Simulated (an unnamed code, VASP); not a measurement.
**Two plane-wave programs on InSbH2**

```
In Sb H
1.0
     4.64532    0.00000    0.00000
    -2.32266    4.02297    0.00000
     0.00000    0.00000   18.77456
In Sb H
1 1 2
Direct
  0.33333 0.66667 0.25431
  0.66667 0.33333 0.21305
  0.27778 0.63889 0.32941
  0.72222 0.36111 0.32941
```

Alike in both runs: task single point; functional PBE; dispersion D3(BJ); k mesh 6 × 6 × 1; occupations gaussian, width 0.05 eV; no spin polarisation.

```csv
,VASP,unnamed code
version,VASP 6.6.1,unnamed code
potentials or method,"VASP PAW PBE potentials, release 64 (In_d, Sb, H), cutoff 400 eV","scalar-relativistic, plane waves, PAW"
valence electrons in the cell,20,30
```

The unnamed code gave:

- gap on the k mesh at the Fermi level (eV): 1.09
- least direct gap on the mesh (eV): 1.09
- rms of the force components (eV/Å): 2.743

Which values does VASP return?

gap on the k mesh at the Fermi level (eV): 1.09; least direct gap on the mesh (eV): 1.09; rms of the force components (eV/Å): 2.633.

Atom by atom the forces differ by 0.115 eV/Å (rms over components). VASP's potentials hold 20 valence electrons a cell and the unnamed code's 30, so a difference there can come from the potentials and not from the codes. The unnamed code's warnings: structure snapped to symmetry.

Spin-orbit coupling is off throughout.

Time and hardware:

- unnamed code: 7.9 s of wall time on 1 thread of an Intel Xeon Platinum 8488C (Sapphire Rapids), started by `dft run input.yaml --threads 1 --pin off --max-ram 3072MiB --backend cpu --events-out ev --progress --plain --runs-dir out`.

Each run was timed once on a shared host, so it is rough. A time includes anything else that the run computed. The unnamed code was a development build.
